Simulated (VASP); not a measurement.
# SnTe3 (Pm-3m) in VASP: notebook

The runs below take SnTe3 through single point, with PBE.

Everything below comes from runs of VASP 6.6.1. Logs are shortened: lines on timing, memory, paths and dates and some standing lists are left out, and cuts for length are marked.

## 1. The cell of the first run

The structure is cubic, space group Pm-3m (No. 221). Conventional cell: a = 4.753 Å, b = 4.753 Å, c = 4.753 Å, α = 90.00°, β = 90.00°, γ = 90.00°. Within 3.1 Å of Sn (site symmetry m-3m) lie 6 Te at 2.38 Å. Te (site symmetry 4/mmm) has 2 Sn at 2.38 Å within 3.1 Å.

## 2. Single point, PBE

Input file INCAR:

```
SYSTEM = SnTe3
ALGO = Normal
EDIFF = 1E-6
ENCUT = 500
GGA = PE
GGA_COMPAT = .False.
ISIF = 2
ISMEAR = 1
LASPH = .True.
LCHARG = .True.
LELF = .True.
LREAL = .False.
LVHAR = .True.
LWAVE = .False.
NBANDS = 24
NELM = 120
PREC = Accurate
SIGMA = 0.02
```

Input file KPOINTS:

```
k-points
0
Gamma
  3 3 3
  0 0 0
```

Input file POSCAR:

```
SnTe3
1.0
    4.7531559673      0.0000000000      0.0000000000
    0.0000000000      4.7531559673      0.0000000000
    0.0000000000      0.0000000000      4.7531559673
Sn Te
1 3
Direct
    0.0000000000      0.0000000000      0.0000000000
    0.5000000000      0.0000000000      0.0000000000
    0.0000000000      0.0000000000      0.5000000000
    0.0000000000      0.5000000000      0.0000000000
```

Potentials or basis: VASP PAW PBE potentials, release 64 (Sn_d, Te).

On the command line:

```
cat potpaw_PBE.64/Sn_d/POTCAR potpaw_PBE.64/Te/POTCAR > POTCAR
mpirun -np 1 vasp_std > vasp.out
```

OUTCAR:

```text
SYSTEM = SnTe3
   EDIFF = 1E-6
   ENCUT = 500
   GGA = PE
   ISIF = 2
   ISMEAR = 1
   LASPH = .True.
   LREAL = .False.
   NELM = 120
   PREC = Accurate

 ion  position               nearest neighbor table
   1  0.000  0.000  0.000-   2 2.38   3 2.38   4 2.38   3 2.38   4 2.38   2 2.38
   2  0.500  0.000  0.000-   1 2.38   1 2.38   4 3.36   3 3.36   4 3.36   3 3.36   3 3.36   4 3.36
                             3 3.36   4 3.36
   3  0.000  0.000  0.500-   1 2.38   1 2.38   4 3.36   2 3.36   2 3.36   4 3.36   4 3.36   4 3.36
                             2 3.36   2 3.36
   4  0.000  0.500  0.000-   1 2.38   1 2.38   3 3.36   3 3.36   2 3.36   2 3.36   3 3.36   3 3.36
                             2 3.36   2 3.36

  LATTYP: Found a simple cubic cell.
 ALAT       =     4.7531559673

  Lattice vectors:

 A1 = (   4.7531559673,   0.0000000000,   0.0000000000)
 A2 = (   0.0000000000,   4.7531559673,   0.0000000000)
 A3 = (   0.0000000000,   0.0000000000,   4.7531559673)

Analysis of symmetry for initial positions (statically):
=====================================================================
 Subroutine PRICEL returns:
 Original cell was already a primitive cell.

 Routine SETGRP: Setting up the symmetry group for a
 simple cubic supercell.

 Subroutine GETGRP returns: Found 48 space group operations
 (whereof 48 operations were pure point group operations)
 out of a pool of 48 trial point group operations.

The static configuration has the point symmetry O_h .

Analysis of symmetry for dynamics (positions and initial velocities):
=====================================================================
 Subroutine PRICEL returns:
 Original cell was already a primitive cell.

 Routine SETGRP: Setting up the symmetry group for a
 simple cubic supercell.

 Subroutine GETGRP returns: Found 48 space group operations
 (whereof 48 operations were pure point group operations)
 out of a pool of 48 trial point group operations.

The dynamic configuration has the point symmetry O_h .

 Subroutine INISYM returns: Found 48 space group operations
 (whereof 48 operations are pure point group operations),
 and found     1 'primitive' translations

----------------------------------------------------------------------------------------

                                     Primitive cell

  volume of cell :     107.3856

  direct lattice vectors                    reciprocal lattice vectors
     4.753155967  0.000000000  0.000000000     0.210386532  0.000000000  0.000000000
     0.000000000  4.753155967  0.000000000     0.000000000  0.210386532  0.000000000
     0.000000000  0.000000000  4.753155967     0.000000000  0.000000000  0.210386532

  length of vectors
     4.753155967  4.753155967  4.753155967     0.210386532  0.210386532  0.210386532

  position of ions in fractional coordinates (direct lattice)
     0.000000000  0.000000000  0.000000000
     0.500000000  0.000000000  0.000000000
     0.000000000  0.000000000  0.500000000
     0.000000000  0.500000000  0.000000000

  ion indices of the primitive-cell ions
   primitive index   ion index
                 1           1
                 2           2
                 3           3
                 4           4

----------------------------------------------------------------------------------------

 KPOINTS: k-points

Automatic generation of k-mesh.
 Grid dimensions read from file:
 generate k-points for:    3    3    3

 Generating k-lattice:

  Cartesian coordinates                     Fractional coordinates (reciprocal lattice)
     0.070128844  0.000000000  0.000000000     0.333333333  0.000000000  0.000000000
     0.000000000  0.070128844  0.000000000     0.000000000  0.333333333  0.000000000
     0.000000000  0.000000000  0.070128844     0.000000000  0.000000000  0.333333333

  Length of vectors
     0.070128844  0.070128844  0.070128844

  Shift w.r.t. Gamma in fractional coordinates (k-lattice)
     0.000000000  0.000000000  0.000000000

 Subroutine IBZKPT returns following result:
 ===========================================

 Found      4 irreducible k-points:

 Following reciprocal coordinates:
            Coordinates               Weight
  0.000000  0.000000  0.000000      1.000000
  0.333333  0.000000  0.000000      6.000000
  0.333333  0.333333  0.000000     12.000000
  0.333333  0.333333  0.333333      8.000000
   k-points           NKPTS =      4   k-points in BZ     NKDIM =      4   number of bands    NBANDS=     24
   number of dos      NEDOS =    301   number of ions     NIONS =      4
   total plane-waves  NPLWV =  46656
   dimension x,y,z NGX =    36 NGY =   36 NGZ =   36
   dimension x,y,z NGXF=    72 NGYF=   72 NGZF=   72
   ions per type =               1   3
   NGX,Y,Z   is equivalent  to a cutoff of  12.59, 12.59, 12.59 a.u.
   NGXF,Y,Z  is equivalent  to a cutoff of  25.18, 25.18, 25.18 a.u.
 SYSTEM =  SnTe3
   PREC   = accura    normal or accurate (medium, high low for compatibility)
   ISTART =      0    job   : 0-new  1-cont  2-samecut
   ICHARG =      2    charge: 1-file 2-atom 10-const
   ISPIN  =      1    spin polarized calculation?
   LNONCOLLINEAR =      F non collinear calculations
   LSORBIT =      F    spin-orbit coupling
   LASPH  =      T    aspherical Exc in radial PAW
   ENCUT  =  500.0 eV  36.75 Ry    6.06 a.u.   8.67  8.67  8.67*2*pi/ulx,y,z
   NELM   =    120;   NELMIN=  2; NELMDL= -5     # of ELM steps
   EDIFF  = 0.1E-05   stopping-criterion for ELM
   LREAL  =      F    real-space projection
   EDIFFG = 0.1E-04   stopping-criterion for IOM
   NSW    =      0    number of steps for IOM
   IBRION =     -1    ionic relax: 0-MD 1-quasi-New 2-CG
   NFREE  =      0    steps in history (QN), initial steepest desc. (CG)
   ISIF   =      2    stress and relaxation
   ISYM   =      2    0-nonsym 1-usesym 2-fastsym
   POTIM  = 0.5000    time-step for ionic-motion
   TEBEG  =    0.0;   TEEND  =   0.0 temperature during run
   PSTRESS=    0.0 pullay stress
   NELECT =      32.0000    total number of electrons
   NUPDOWN=      -1.0000    fix difference up-down
   EMIN   =  10.00;   EMAX   =-10.00  energy-range for DOS
   EFERMI =   0.00;   METHOD = LEGACY
   ISMEAR =     1;   SIGMA  =   0.02  broadening in eV -4-tet -1-fermi 0-gaus
   EFERMI_NEDOS =   21; number of points for ismear=-14 and -15
   IALGO  =     38    algorithm
   IMIX   =      4    mixing-type and parameters
     AMIX     =   0.40;   BMIX     =  1.00
     AMIX_MAG =   1.60;   BMIX_MAG =  1.00
  volume/ion in A,a.u.               =      26.85       181.17
  Fermi-wavevector in a.u.,A,eV,Ry     =   1.093476  2.066371 16.268360  1.195691
  Thomas-Fermi vector in A             =   2.229763
   LORBIT       =      0    0 simple, 1 ext, 2 COOP (PROOUT), +10 PAW based schemes
   GGA     = PE    functional components
   LHFCALC =     F    Hartree Fock is set to
   AEXX    =    0.0000 exact exchange contribution
   IVDW    =     0    specifies the selected vdW correction
   LEPSILON=     F    determine dielectric tensor
   LRPA    =     F    only Hartree local field effects (RPA)
 non-spin polarized calculation
 Methfessel and Paxton  Order N= 1 SIGMA  =   0.02
  energy-cutoff  :      500.00
  volume of cell :      107.39
 maximum number of plane-waves:      2777
 NGX is ok and might be reduce to    36

 number of electron      32.0000001 magnetization

 Free energy of the ion-electron system (eV)
  ---------------------------------------------------
  ext. energy  EPLUGINS =         0.00000000
  ---------------------------------------------------
  free energy    TOTEN  =        -1.75517886 eV

  energy without entropy =       -1.75393757  energy(sigma->0) =       -1.75476509

 E-fermi :   9.0893     XC(G=0):  -9.7276

 val. band max:        8.3430235959   @ k =   0.3333   0.0000   0.0000
 cond. band min:       9.0980097801   @ k =   0.3333   0.3333   0.0000
 fundamental gap:      0.7549861843
 Fermi energy:         9.0893098361

 k-point     1 :       0.0000    0.0000    0.0000
  band No.  band energies     occupation
      1     -15.0360      2.00000
      2     -15.0360      2.00000
      3     -14.6353      2.00000
      4     -14.6353      2.00000
      5     -14.6353      2.00000
      6      -7.9293      2.00000
      7      -1.8132      2.00000
      8      -1.8132      2.00000
      9       0.4588      2.00000
     10       0.4588      2.00000
     11       0.4588      2.00000
     12       5.0533      2.00000
     13       7.2215      2.00000
     14       7.2215      2.00000
     15       7.2215      2.00000
     16       7.8271      2.00000
     17       7.8271      2.00000
     18       7.8271      2.00000
     19      12.3848      0.00000
     20      12.3848      0.00000
     21      12.3848      0.00000
     22      13.4722      0.00000
     23      13.6832      0.00000
     24      13.6832      0.00000

 k-point     2 :       0.3333    0.0000    0.0000
  band No.  band energies     occupation
      1     -15.0389      2.00000
      2     -15.0358      2.00000
      3     -14.6479      2.00000
      4     -14.6479      2.00000
      5     -14.6354      2.00000
      6      -7.4461      2.00000
      7      -4.1219      2.00000
      8      -1.7451      2.00000
      9       0.7800      2.00000
     10       0.7800      2.00000
     11       2.2160      2.00000
     12       5.8802      2.00000
     13       6.1302      2.00000
     14       6.1302      2.00000
     15       6.4606      2.00000
     16       7.6471      2.00000
     17       7.6471      2.00000
     18       8.3430      2.00000
     19      12.6721      0.00000
     20      13.6778      0.00000
     21      14.3399      0.00000
     22      15.0198      0.00000
     23      15.0198      0.00000
     24      16.0781      0.00000

 k-point     3 :       0.3333    0.3333    0.0000
  band No.  band energies     occupation
      1     -15.0394      2.00000
      2     -15.0376      2.00000
      3     -14.6608      2.00000
      4     -14.6480      2.00000
      5     -14.6480      2.00000
      6      -6.9165      2.00000
      7      -4.1481      2.00000
      8      -3.6928      2.00000
      9       0.6227      2.00000
     10       1.1264      2.00000
     11       3.7918      2.00000
     12       5.1668      2.00000
     13       6.1691      2.00000
     14       6.2519      2.00000
     15       6.3519      2.00000
     16       7.1068      2.00000
     17       9.0980      0.33533
     18       9.1400     -0.00198
     19      13.7441      0.00000
     20      13.8177      0.00000
     21      14.2163      0.00000
     22      14.3542      0.00000
     23      15.4568      0.00000
     24      15.6039      0.00000

 k-point     4 :       0.3333    0.3333    0.3333
  band No.  band energies     occupation
      1     -15.0394      2.00000
      2     -15.0394      2.00000
      3     -14.6609      2.00000
      4     -14.6609      2.00000
      5     -14.6609      2.00000
      6      -6.3413      2.00000
      7      -4.0205      2.00000
      8      -4.0205      2.00000
      9      -2.4671      2.00000
     10       3.8814      2.00000
     11       3.8923      2.00000
     12       3.8923      2.00000
     13       5.8961      2.00000
     14       5.8961      2.00000
     15       9.1561     -0.00003
     16       9.2334     -0.00000
     17       9.2334     -0.00000
     18       9.5987      0.00000
     19      11.4130      0.00000
     20      14.1433      0.00000
     21      14.1433      0.00000
     22      14.4633      0.00000
     23      14.8381      0.00000
     24      14.8381      0.00000

------------------------ aborting loop because EDIFF is reached ----------------------------------------

  FORCE on cell =-STRESS in cart. coord.  units (eV):
  Direction    XX          YY          ZZ          XY          YZ          ZX
  --------------------------------------------------------------------------------------
  -------------------------------------------------------------------------------------
  Total       40.1256252     40.1256252     40.1256252      0.0000000      0.0000000     -0.0000000
  in kB      598.6682125    598.6682125    598.6682125      0.0000000      0.0000000     -0.0000000
  external PRESSURE =     598.6682125 kB  Pullay stress =       0.0000000 kB

 VOLUME and BASIS-vectors are now :
 -----------------------------------------------------------------------------
  energy-cutoff  :      500.00
  volume of cell :      107.39
      direct lattice vectors                 reciprocal lattice vectors
     4.753155967  0.000000000  0.000000000     0.210386532  0.000000000  0.000000000
     0.000000000  4.753155967  0.000000000     0.000000000  0.210386532  0.000000000
     0.000000000  0.000000000  4.753155967     0.000000000  0.000000000  0.210386532

 POSITION                                       TOTAL-FORCE (eV/Angst)
 -----------------------------------------------------------------------------------
      0.00000      0.00000      0.00000         0.000000      0.000000      0.000000
      2.37658      0.00000      0.00000         0.000000      0.000000      0.000000
      0.00000      0.00000      2.37658         0.000000      0.000000      0.000000
      0.00000      2.37658      0.00000         0.000000      0.000000      0.000000
 -----------------------------------------------------------------------------------
    total drift:                                0.000000     -0.000000     -0.000000

  FREE ENERGIE OF THE ION-ELECTRON SYSTEM (eV)
  ---------------------------------------------------
  free  energy   TOTEN  =        -1.7551788573 eV

  energy  without entropy=       -1.7539375654  energy(sigma->0) =       -1.75476509
```

It took 17 s on 1 thread of Intel Xeon 8259CL, shared host; peak memory 0.2 GiB.

What came out:

| Property | Result |
| --- | --- |
| Free energy | -1.7552 eV |
| Pressure | 59.9 GPa |
| Band gap on the k mesh | zero (bands 16 and 17 overlap by 1.59 eV) |

Caveat: the k points lie up to 0.44 Å⁻¹ apart, too coarse for converged energies and pressures of a metal; spin-orbit coupling is left out, which moves the levels of the heavy elements.

## 3. Single point, PBE

This run uses another cell than the first one, of 29.58 Å³/atom.

Input file INCAR:

```
SYSTEM = SnTe3
  ALGO = Normal
  EDIFF = 1E-6
  ENCUT = 500
  GGA = PE
  GGA_COMPAT = .FALSE.
  ISIF = 2
  ISMEAR = 1
  LASPH = .TRUE.
  LCHARG = .FALSE.
  LREAL = .FALSE.
  LWAVE = .FALSE.
  NBANDS = 24
  NELM = 120
  PREC = Accurate
  SIGMA = 0.02
```

Input file KPOINTS:

```
k-points
0
G
  3 3 3
  0 0 0
```

Input file POSCAR:

```
SnTe3
1.0
    4.9094878818      0.0000000000      0.0000000000
    0.0000000000      4.9094878818      0.0000000000
    0.0000000000      0.0000000000      4.9094878818
Sn Te
1 3
Direct
    0.0000000000      0.0000000000      0.0000000000
    0.5000000000      0.0000000000      0.0000000000
    0.0000000000      0.0000000000      0.5000000000
    0.0000000000      0.5000000000      0.0000000000
```

Potentials or basis: VASP PAW PBE potentials, release 64 (Sn_d, Te).

On the command line:

```
cat potpaw_PBE.64/Sn_d/POTCAR potpaw_PBE.64/Te/POTCAR > POTCAR
mpirun -np 1 vasp_std > vasp.out
```

Wall time 20 s (1 thread of Intel Xeon 8259CL, shared host); peak memory 0.2 GiB.

It converged, with:

| Quantity | Value |
| --- | --- |
| Free energy | -5.1169 eV |
| Pressure | 39.9 GPa |
| Band gap on the k mesh | zero (bands 16 and 17 overlap by 1.36 eV) |

Levels at points of the mesh, in eV from the Fermi level:
```csv
k point,band 15,band 16,band 17,band 18,band 19,band 20
"(0.00, 0.00, 0.00)",-1.63,-1.13,-1.13,-1.13,3.52,3.52
```

Caveat: the k points lie up to 0.43 Å⁻¹ apart, too coarse for converged energies and pressures of a metal; spin-orbit coupling is left out, which moves the levels of the heavy elements.

[end of part 1 of 2]

The gap in the log of VASP goes by the Fermi energy; the results here count the filled bands.